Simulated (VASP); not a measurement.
## Sb: single point with PBEsol

Crystal: Sb.

```
Sb
1.0
     2.66405    0.00000    0.00000
    -1.33203    2.30714    0.00000
     0.00000    0.00000    4.25061
Sb
2
Direct
  0.33333 0.66667 0.25000
  0.66667 0.33333 0.75000
```

This isn't the form of Sb at room conditions, which is rhombohedral.

```yaml
Program: VASP 6.6.1
Task: single point
Functional: PBEsol
Potentials_or_basis: VASP PAW PBE potentials, release 64 (Sb)
Cutoff: 500 eV
k_mesh: 13 × 13 × 7
Occupations: fermi-dirac, width 0.1 eV
Spin: no spin polarisation
```

| Property | Result |
| --- | --- |
| Pressure | 240.7 GPa |
| Band gap on the k mesh | zero (bands 5 and 6 overlap by 14.24 eV) |

Levels at points of the mesh, in eV from the Fermi level:
| k point | band 3 | band 4 | band 5 | band 6 | band 7 | band 8 |
| --- | --- | --- | --- | --- | --- | --- |
| (0.00, 0.00, 0.00) | -11.56 | 7.10 | 7.10 | 7.96 | 9.52 | 9.52 |

It took 18 s on 1 thread of Intel Xeon 8481C, with other jobs on the host, peak memory 0.15 GiB.

Caveat: the cell stands under pressure; the PAW data sets were made with another functional, which shifts forces and pressure a little; spin-orbit coupling is left out, which moves the levels of the heavy elements.
